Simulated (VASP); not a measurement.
InSb (CsCl type), 2 atoms in the cell. It takes space group Pm-3m (No. 221, cubic). Conventional cell: a = 3.618 Å, b = 3.618 Å, c = 3.618 Å, α = 90.00°, β = 90.00°, γ = 90.00°. In (site symmetry m-3m) has 8 Sb at 3.13 Å and 6 In at 3.62 Å within 4.1 Å. Within 4.1 Å of Sb (site symmetry m-3m) lie 8 In at 3.13 Å and 6 Sb at 3.62 Å. 

```yaml
Program: VASP 6.6.1
Task: single point
Functional: PBE
Potentials_or_basis: VASP PAW PBE potentials, release 64 (In_d, Sb)
Cutoff: 520 eV
k_mesh: 12 × 12 × 12
Occupations: fermi-dirac, width 0.1 eV
Spin: no spin polarisation
Dipole_correction: no
Further_INCAR_settings: ALGO = Normal; EDIFF = 1e-06; NBANDS = 16
```

Potentials or basis: VASP PAW PBE potentials, release 64 (In_d, Sb).

Command:

```console
$ cat potpaw_PBE.64/In_d/POTCAR potpaw_PBE.64/Sb/POTCAR > POTCAR
$ mpirun -np 1 vasp_std > vasp.out
```

Hardware: 1 thread of Intel(R) Xeon(R) 6975P-C (Granite Rapids) (shared host).

How long does it take, and how much memory?

It took 17 s on 1 thread of Intel(R) Xeon(R) 6975P-C (Granite Rapids), on a shared host, peak memory 0.21 GiB. Counts: scf iterations 11, k points 84.
